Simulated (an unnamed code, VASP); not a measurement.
# TiTe2 in VASP and in the unnamed code

```
Te Ti
1.0
     3.77700    0.00000    0.00000
    -1.88850    3.27098    0.00000
     0.00000    0.00000    6.49800
Te Ti
2 1
Cartesian
  0.0000 2.1807 4.7903
  1.8885 1.0903 1.7077
  0.0000 0.0000 0.0000
```

Alike in both runs: task relaxation of cell and atoms; functional PBEsol; k mesh 8 × 8 × 4; occupations fermi-dirac, width 0.05 eV; no spin polarisation.

```csv
,VASP,unnamed code
version,VASP 6.6.1,unnamed code
potentials or method,"VASP PAW PBE potentials, release 64 (Te, Ti_sv)",unnamed-code PAW
plane-wave cutoff (eV),600,420
valence electrons in the cell,24,44
```

|  | VASP | unnamed code | unnamed code less VASP |
| --- | --- | --- | --- |
| gap on the k mesh at the Fermi level, each at its own relaxed structure (eV) | none | none | - |
| relaxed volume (Å³/atom) | 25.37 | 25.40 | +0.032 |
| relaxed length of the cell vector where the two differ most in proportion (Å) | 6.398 | 6.407 | +0.0082 |

VASP's potentials were made for PBE, not for PBEsol. A gap of «none» marks a metal or a gap that the smearing closes. VASP's potentials hold 24 valence electrons a cell and the unnamed code's 44, so a difference there can come from the potentials and not from the codes.

Neither program's run includes spin-orbit coupling. Noted on the unnamed code's run: the plane-wave basis is chosen anew once the cell has moved, so the energies of steps on either side of that aren't comparable.

Run times:

- unnamed code: 6.7 s of wall time on 2 threads of an AMD EPYC 9R14 (Zen 4), started by `dft run input.yaml --threads 2 --pin off --max-ram 5632MiB --backend cpu --events-out ev --progress --plain --runs-dir out`.

Each time is that of a single run on a shared host, so it is rough. The unnamed code's time covers its whole relaxation, of 6 steps. The unnamed code was a development build.
